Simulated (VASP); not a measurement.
# BF (Cmcm) in VASP: further runs

The runs below take BF through single point, with PBE.

All numbers are computed with VASP 6.6.1; they aren't measurements. Logs are shortened: lines on timing, memory, paths and dates and some standing lists are left out, and cuts for length are marked.

### Step 1. The cell of the first run

The structure is orthorhombic, space group Cmcm (No. 63). The conventional cell has a = 2.772 Å, b = 12.712 Å, c = 2.872 Å, α = 90.00°, β = 90.00°, γ = 90.00°. B (site symmetry m2m) has 1 F at 1.32 Å and 2 B at 1.74 Å within 1.8 Å. Within 1.8 Å of F (site symmetry m2m) lie 1 B at 1.32 Å.

The cell was generated, and may not be a known phase.

### Step 2. Single point, PBE

INCAR reads:

```
PREC     = Accurate       # precision mode
ENCUT    = 600            # plane-wave cutoff, eV
EDIFF    = 1E-6           # SCF threshold, eV
ISMEAR   = 0              # smearing method
SIGMA    = 0.1            # smearing width, eV
LREAL    = False          # projectors in reciprocal space
LASPH    = True           # aspherical terms in the spheres
NELM     = 120            # most SCF steps
ALGO     = Normal         # electronic algorithm
ISIF     = 2              # what is computed and relaxed
LWAVE    = False          # write WAVECAR
LCHARG   = True           # write CHGCAR
GGA      = PE             # functional
LELF     = True           # ELF
LVHAR    = True         
NBANDS   = 18             # bands
GGA_COMPAT= False
```

KPOINTS reads:

```
regular mesh
0
Gamma
  6 6 6
```

POSCAR reads:

```
BF
1.0
    1.3858628914     -6.3559041348      0.0000000000
    1.3858628914      6.3559041348      0.0000000000
    0.0000000000      0.0000000000      2.8723356546
B F
2 2
Direct
    0.4615970056      0.5384029944      0.2500000000
    0.5384029944      0.4615970056      0.7500000000
    0.3580005098      0.6419994902      0.2500000000
    0.6419994902      0.3580005098      0.7500000000
```

Potentials or basis: VASP PAW PBE potentials, release 64 (B, F).

On the command line:

```
$ cat potpaw_PBE.64/B/POTCAR potpaw_PBE.64/F/POTCAR > POTCAR
$ mpirun -np 1 vasp_std > vasp.out
```

OUTCAR:

```text
PREC = Accurate
   ENCUT = 600
   EDIFF = 1E-6
   ISMEAR = 0
   LREAL = False
   LASPH = True
   NELM = 120
   ISIF = 2
   GGA = PE

 ion  position               nearest neighbor table
   1  0.462  0.538  0.250-   3 1.32   2 1.74   2 1.74
   2  0.538  0.462  0.750-   4 1.32   1 1.74   1 1.74
   3  0.358  0.642  0.250-   1 1.32
   4  0.642  0.358  0.750-   2 1.32

  LATTYP: Found a base centered orthorhombic cell.
 ALAT       =     2.7717257828
 B/A-ratio  =     4.5862431083
 C/A-ratio  =     1.0362986384

  Lattice vectors:

 A1 = (   1.3858628914,  -6.3559041348,   0.0000000000)
 A2 = (   1.3858628914,   6.3559041348,   0.0000000000)
 A3 = (   0.0000000000,   0.0000000000,   2.8723356546)

Analysis of symmetry for initial positions (statically):
=====================================================================
 Subroutine PRICEL returns:
 Original cell was already a primitive cell.

 Routine SETGRP: Setting up the symmetry group for a
 base centered orthorhombic supercell.

 Subroutine GETGRP returns: Found  8 space group operations
 (whereof  4 operations were pure point group operations)
 out of a pool of  8 trial point group operations.

The static configuration has the point symmetry C_2h.
 The point group associated with its full space group is D_2h.

Analysis of symmetry for dynamics (positions and initial velocities):
=====================================================================
 Subroutine PRICEL returns:
 Original cell was already a primitive cell.

 Routine SETGRP: Setting up the symmetry group for a
 base centered orthorhombic supercell.

 Subroutine GETGRP returns: Found  8 space group operations
 (whereof  4 operations were pure point group operations)
 out of a pool of  8 trial point group operations.

The dynamic configuration has the point symmetry C_2h.
 The point group associated with its full space group is D_2h.

 Subroutine INISYM returns: Found  8 space group operations
 (whereof  4 operations are pure point group operations),
 and found     1 'primitive' translations

----------------------------------------------------------------------------------------

                                     Primitive cell

  volume of cell :      50.6014

  direct lattice vectors                    reciprocal lattice vectors
     1.385862891 -6.355904135  0.000000000     0.360786051 -0.078667014  0.000000000
     1.385862891  6.355904135  0.000000000     0.360786051  0.078667014  0.000000000
     0.000000000  0.000000000  2.872335655     0.000000000  0.000000000  0.348148726

  length of vectors
     6.505238914  6.505238914  2.872335655     0.369262879  0.369262879  0.348148726

  position of ions in fractional coordinates (direct lattice)
     0.461597006  0.538402994  0.250000000
     0.538402994  0.461597006  0.750000000
     0.358000510  0.641999490  0.250000000
     0.641999490  0.358000510  0.750000000

  ion indices of the primitive-cell ions
   primitive index   ion index
                 1           1
                 2           2
                 3           3
                 4           4

----------------------------------------------------------------------------------------

 KPOINTS: regular mesh

Automatic generation of k-mesh.
 Grid dimensions read from file:
 generate k-points for:    6    6    6

 Generating k-lattice:

  Cartesian coordinates                     Fractional coordinates (reciprocal lattice)
     0.060131009 -0.013111169  0.000000000     0.166666667 -0.000000000  0.000000000
     0.060131009  0.013111169  0.000000000    -0.000000000  0.166666667  0.000000000
     0.000000000  0.000000000  0.058024788     0.000000000  0.000000000  0.166666667

  Length of vectors
     0.061543813  0.061543813  0.058024788

  Shift w.r.t. Gamma in fractional coordinates (k-lattice)
     0.000000000  0.000000000  0.000000000

 Subroutine IBZKPT returns following result:
 ===========================================

 Found     52 irreducible k-points:

 Following reciprocal coordinates:
            Coordinates               Weight
  0.000000  0.000000  0.000000      1.000000
  0.166667 -0.000000  0.000000      4.000000
  0.333333 -0.000000  0.000000      4.000000
  0.500000 -0.000000  0.000000      2.000000
  0.166667  0.166667  0.000000      2.000000
  0.333333  0.166667  0.000000      4.000000
[... 16 lines left out ...]
  0.333333  0.333333  0.166667      4.000000
  0.500000  0.333333  0.166667      8.000000
 [... further k-points ...]
   k-points           NKPTS =     52   k-points in BZ     NKDIM =     52   number of bands    NBANDS=     18
   number of dos      NEDOS =    301   number of ions     NIONS =      4
   total plane-waves  NPLWV =  69984
   dimension x,y,z NGX =    54 NGY =   54 NGZ =   24
   dimension x,y,z NGXF=   108 NGYF=  108 NGZF=   48
   ions per type =               2   2
   NGX,Y,Z   is equivalent  to a cutoff of  13.80, 13.80, 13.89 a.u.
   NGXF,Y,Z  is equivalent  to a cutoff of  27.60, 27.60, 27.78 a.u.
 SYSTEM =  unknown system
   PREC   = accura    normal or accurate (medium, high low for compatibility)
   ISTART =      0    job   : 0-new  1-cont  2-samecut
   ICHARG =      2    charge: 1-file 2-atom 10-const
   ISPIN  =      1    spin polarized calculation?
   LNONCOLLINEAR =      F non collinear calculations
   LSORBIT =      F    spin-orbit coupling
   LASPH  =      T    aspherical Exc in radial PAW
   ENCUT  =  600.0 eV  44.10 Ry    6.64 a.u.  12.99 12.99  5.74*2*pi/ulx,y,z
   NELM   =    120;   NELMIN=  2; NELMDL= -5     # of ELM steps
   EDIFF  = 0.1E-05   stopping-criterion for ELM
   LREAL  =      F    real-space projection
   EDIFFG = 0.1E-04   stopping-criterion for IOM
   NSW    =      0    number of steps for IOM
   IBRION =     -1    ionic relax: 0-MD 1-quasi-New 2-CG
   NFREE  =      0    steps in history (QN), initial steepest desc. (CG)
   ISIF   =      2    stress and relaxation
   ISYM   =      2    0-nonsym 1-usesym 2-fastsym
   POTIM  = 0.5000    time-step for ionic-motion
   TEBEG  =    0.0;   TEEND  =   0.0 temperature during run
   PSTRESS=    0.0 pullay stress
   NELECT =      20.0000    total number of electrons
   NUPDOWN=      -1.0000    fix difference up-down
   EMIN   =  10.00;   EMAX   =-10.00  energy-range for DOS
   EFERMI =   0.00;   METHOD = LEGACY
   ISMEAR =     0;   SIGMA  =   0.10  broadening in eV -4-tet -1-fermi 0-gaus
   EFERMI_NEDOS =   21; number of points for ismear=-14 and -15
   IALGO  =     38    algorithm
   IMIX   =      4    mixing-type and parameters
     AMIX     =   0.40;   BMIX     =  1.00
     AMIX_MAG =   1.60;   BMIX_MAG =  1.00
  volume/ion in A,a.u.               =      12.65        85.37
  Fermi-wavevector in a.u.,A,eV,Ry     =   1.201427  2.270367 19.639000  1.443426
  Thomas-Fermi vector in A             =   2.337236
   LORBIT       =      0    0 simple, 1 ext, 2 COOP (PROOUT), +10 PAW based schemes
   GGA     = PE    functional components
   LHFCALC =     F    Hartree Fock is set to
   AEXX    =    0.0000 exact exchange contribution
   IVDW    =     0    specifies the selected vdW correction
   LEPSILON=     F    determine dielectric tensor
   LRPA    =     F    only Hartree local field effects (RPA)
 non-spin polarized calculation
 Gauss-broadening in eV      SIGMA  =   0.10
  energy-cutoff  :      600.00
  volume of cell :       50.60
 maximum number of plane-waves:      1708
 NGX is ok and might be reduce to    54

 number of electron      19.9999995 magnetization

 Free energy of the ion-electron system (eV)
  ---------------------------------------------------
  ext. energy  EPLUGINS =         0.00000000
  ---------------------------------------------------
  free energy    TOTEN  =       -22.43820363 eV

  energy without entropy =      -22.43321580  energy(sigma->0) =      -22.43570971

 E-fermi :   0.2308     XC(G=0):  -8.5471

 val. band max:       -0.1571834982   @ k =   0.5000   0.3333   0.1667
 cond. band min:       0.2736315488   @ k =   0.1667   0.1667   0.1667
 fundamental gap:      0.4308150470
 Fermi energy:         0.2307775792

 k-point     1 :       0.0000    0.0000    0.0000
  band No.  band energies     occupation
      1     -25.6098      2.00000
      2     -25.5603      2.00000
      3     -10.3514      2.00000
      4      -8.0383      2.00000
      5      -6.6613      2.00000
      6      -5.4212      2.00000
[... 10 lines left out ...]
     17      12.4300      0.00000
     18      13.4849      0.00000

 k-point     2 :       0.1667   -0.0000    0.0000
  band No.  band energies     occupation
      1     -25.5517      2.00000
      2     -25.5106      2.00000
      3     -10.0716      2.00000
      4      -8.0125      2.00000
      5      -6.6552      2.00000
      6      -5.4103      2.00000
[... 10 lines left out ...]
     17      12.7845      0.00000
     18      13.7424      0.00000

 k-point     3 :       0.3333   -0.0000    0.0000
  band No.  band energies     occupation
      1     -25.4317      2.00000
      2     -25.4098      2.00000
      3      -9.3723      2.00000
      4      -7.9536      2.00000
      5      -6.9881      2.00000
      6      -6.2091      2.00000
[... 10 lines left out ...]
     17      12.9580      0.00000
     18      15.3031      0.00000

 k-point     4 :       0.5000   -0.0000    0.0000
  band No.  band energies     occupation
      1     -25.3669      2.00000
      2     -25.3616      2.00000
      3      -8.8691      2.00000
      4      -7.9221      2.00000
      5      -7.3868      2.00000
      6      -6.5889      2.00000
[... 375 lines left out ...]
      4      -8.0850      2.00000
      5      -6.7546      2.00000
      6      -5.9309      2.00000
[... 10 lines left out ...]
     17      11.9148      0.00000
     18      13.8199      0.00000

 k-point    23 :       0.3333    0.3333    0.1667
  band No.  band energies     occupation
      1     -25.3864      2.00000
      2     -25.3793      2.00000
      3      -9.1342      2.00000
      4      -8.0113      2.00000
      5      -6.7705      2.00000
      6      -6.1569      2.00000
[... 10 lines left out ...]
     17      12.7261      0.00000
     18      13.4291      0.00000

 k-point    24 :       0.5000    0.3333    0.1667
  band No.  band energies     occupation
      1     -25.4981      2.00000
      2     -25.4834      2.00000
      3      -9.7678      2.00000
      4      -8.1985      2.00000
      5      -6.5345      2.00000
      6      -5.8350      2.00000
[... 10 lines left out ...]
     17      12.1378      0.00000
     18      15.0590      0.00000

 [... further k-points ...]

------------------------ aborting loop because EDIFF is reached ----------------------------------------

  FORCE on cell =-STRESS in cart. coord.  units (eV):
  Direction    XX          YY          ZZ          XY          YZ          ZX
  --------------------------------------------------------------------------------------
  -------------------------------------------------------------------------------------
  Total       -0.1112736      0.6593759     -0.1140663      0.0000000      0.0000000      0.0000000
  in kB       -3.5232202     20.8776137     -3.6116447      0.0000000      0.0000000      0.0000000
  external PRESSURE =       4.5809163 kB  Pullay stress =       0.0000000 kB

 VOLUME and BASIS-vectors are now :
 -----------------------------------------------------------------------------
  energy-cutoff  :      600.00
  volume of cell :       50.60
      direct lattice vectors                 reciprocal lattice vectors
     1.385862891 -6.355904135  0.000000000     0.360786051 -0.078667014  0.000000000
     1.385862891  6.355904135  0.000000000     0.360786051  0.078667014  0.000000000
     0.000000000  0.000000000  2.872335655     0.000000000  0.000000000  0.348148726

 POSITION                                       TOTAL-FORCE (eV/Angst)
 -----------------------------------------------------------------------------------
      1.38586      0.48817      0.71808         0.000000     -0.285138     -0.000000
      1.38586     -0.48817      2.15425         0.000000      0.285138      0.000000
      1.38586      1.80507      0.71808         0.000000      0.278945      0.000000
      1.38586     -1.80507      2.15425         0.000000     -0.278945     -0.000000
 -----------------------------------------------------------------------------------
    total drift:                                0.000000      0.000000     -0.000000

  FREE ENERGIE OF THE ION-ELECTRON SYSTEM (eV)
  ---------------------------------------------------
  free  energy   TOTEN  =       -22.4382036265 eV

  energy  without entropy=      -22.4332157969  energy(sigma->0) =      -22.43570971
```

It took 2.1 min on 1 thread of Intel Xeon 8481C, shared host; peak memory 0.26 GiB.

Results:

```yaml
Free_energy: -22.4382 eV
Pressure: 0.5 GPa
Largest_force: 0.285 eV/Å
Band_gap_on_the_k_mesh: zero (bands 10 and 11 overlap by 1.89 eV)
```

Forces on the atoms (eV/Å):
```
B    0.000 -0.285  0.000
B    0.000  0.285  0.000
F    0.000  0.279  0.000
F    0.000 -0.279  0.000
```

Stress tensor (GPa, compression positive):
```
-0.35  0.00  0.00
 0.00  2.09  0.00
 0.00  0.00 -0.36
```

Caveat: the k points lie up to 0.39 Å⁻¹ apart, too coarse for converged energies and pressures of a metal.

### Step 3. Single point, PBE

This run uses another cell than the first one, of 12.31 Å³/atom.

INCAR reads:

```
SYSTEM = BF
PREC = Accurate ; ENCUT = 600
EDIFF = 1E-6 ; ISMEAR = 0
SIGMA = 0.1 ; LREAL = .False.
LASPH = .True. ; NELM = 120
ALGO = Normal ; ISIF = 2
LWAVE = .False. ; LCHARG = .True.
GGA = PE ; LELF = .True.
LVHAR = .True. ; NBANDS = 18
GGA_COMPAT = .False.
```

KPOINTS reads:

```
Automatic mesh
0
Gamma
  6 6 6
  0 0 0
```

POSCAR reads:

```
BF
1.0
    1.7556349808     -4.5646692807      0.0000000000
    1.7556349808      4.5646692807      0.0000000000
    0.0000000000      0.0000000000      3.0723862206
B F
2 2
Direct
    0.4524890554      0.5475109446      0.2500000000
    0.5475109446      0.4524890554      0.7500000000
    0.3083697713      0.6916302287      0.2500000000
    0.6916302287      0.3083697713      0.7500000000
```

Potentials or basis: VASP PAW PBE potentials, release 64 (B, F).

On the command line:

```
$ cat potpaw_PBE.64/B/POTCAR potpaw_PBE.64/F/POTCAR > POTCAR
$ mpirun -np 1 vasp_std > vasp.out
```

Wall time 26 s (1 thread of Intel Xeon (Emerald Rapids), shared host); peak memory 0.21 GiB.

It converged, with:

```
Free energy            : -22.0069 eV
Pressure               : 3.4 GPa
Largest force          : 0.546 eV/Å
Band gap on the k mesh : zero (bands 10 and 11 overlap by 0.96 eV)
```

Forces in eV/Å, atoms in the order of the input:
```
B    0.000 -0.546  0.000
B    0.000  0.546  0.000
F    0.000  0.210  0.000
F    0.000 -0.210  0.000
```

Stress tensor (GPa, compression positive):
```
 2.52  0.00  0.00
 0.00  7.67  0.00
 0.00  0.00 -0.09
```

Levels at points of the mesh, in eV from the Fermi level:
| k point | band 7 | band 8 | band 9 | band 10 | band 11 | band 12 | band 13 | band 14 |
| --- | --- | --- | --- | --- | --- | --- | --- | --- |
| (0.00, 0.00, 0.00) | -6.09 | -5.38 | -4.74 | 0.68 | 1.73 | 6.15 | 6.61 | 8.71 |
| (0.50, 0.00, 0.00) | -5.67 | -5.17 | -5.09 | -0.75 | 0.87 | 6.38 | 7.18 | 10.38 |
| (0.50, 0.50, 0.00) | -5.45 | -5.33 | -5.03 | 0.81 | 1.68 | 4.31 | 7.19 | 8.22 |
| (0.00, 0.00, 0.50) | -5.68 | -5.68 | -3.22 | -3.22 | 4.45 | 4.45 | 7.83 | 7.83 |
| (0.50, 0.00, 0.50) | -5.77 | -5.77 | -3.02 | -3.02 | 2.16 | 2.16 | 10.10 | 10.10 |
| (0.50, 0.50, 0.50) | -5.70 | -5.70 | -3.62 | -3.62 | 4.63 | 4.63 | 8.14 | 8.14 |

Caveat: the stress differs along the axes, from -0 to 8 GPa.

The gap in the log of VASP goes by the Fermi energy; the results here count the filled bands.